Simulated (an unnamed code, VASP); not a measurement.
## ZnO: VASP beside the unnamed code

```
Zn O
1.0
     3.20548    0.00000    0.00000
    -1.60274    2.77603    0.00000
     0.00000    0.00000    5.13347
Zn O
2 2
Direct
  0.33333 0.66667 0.00048
  0.66667 0.33333 0.50048
  0.33333 0.66667 0.38162
  0.66667 0.33333 0.88162
```

Change from the starting cell: volume scaled by 0.96, ions relaxed.

Alike in both runs: functional PBE; k mesh 11 × 11 × 6; occupations fermi-dirac, width 0.02 eV; no spin polarisation.

The unnamed code relaxed the structure, and its values are those at the end. VASP's run is a single point on that final structure, the one shown.

|  | VASP | unnamed code |
| --- | --- | --- |
| version | VASP 6.6.1 | unnamed code |
| potentials or method | VASP PAW PBE potentials, release 64 (Zn, O) | plane-wave PAW, scalar-relativistic |
| plane-wave cutoff (eV) | 600 | 420 |
| valence electrons in the cell | 36 | 36 |

The unnamed code gave:

| Property | Result |
| --- | --- |
| gap on the k mesh at the Fermi level (eV) | 0.86 |
| pressure (GPa) | 11.6 |

Problem. Which values does VASP return?

Solution. gap on the k mesh at the Fermi level (eV): 0.85; pressure (GPa): 12.8.

With one functional, cell and mesh, what is left measures potentials, basis and numerics. The unnamed code's warnings: stress scf threshold loose.

Run times:

|  | VASP | unnamed code |
| --- | --- | --- |
| wall time | not given | 3.5 s |
| run on | 1 core | 1 thread |
| processor | AMD EPYC 7R43 (Zen 3) | AMD EPYC 9R45 (Zen 5) |
| launch command | `mpirun -np 1 vasp_std > vasp.out` | `dft run input.yaml --threads 1 --pin off --max-ram 3072MiB --backend cpu --events-out ev --progress --plain --runs-dir out` |

Each time is that of a single run on a shared host, so it is rough. The unnamed code's time covers its whole relaxation, of 2 steps. The unnamed code was a development build. These times show the scale of the cost.
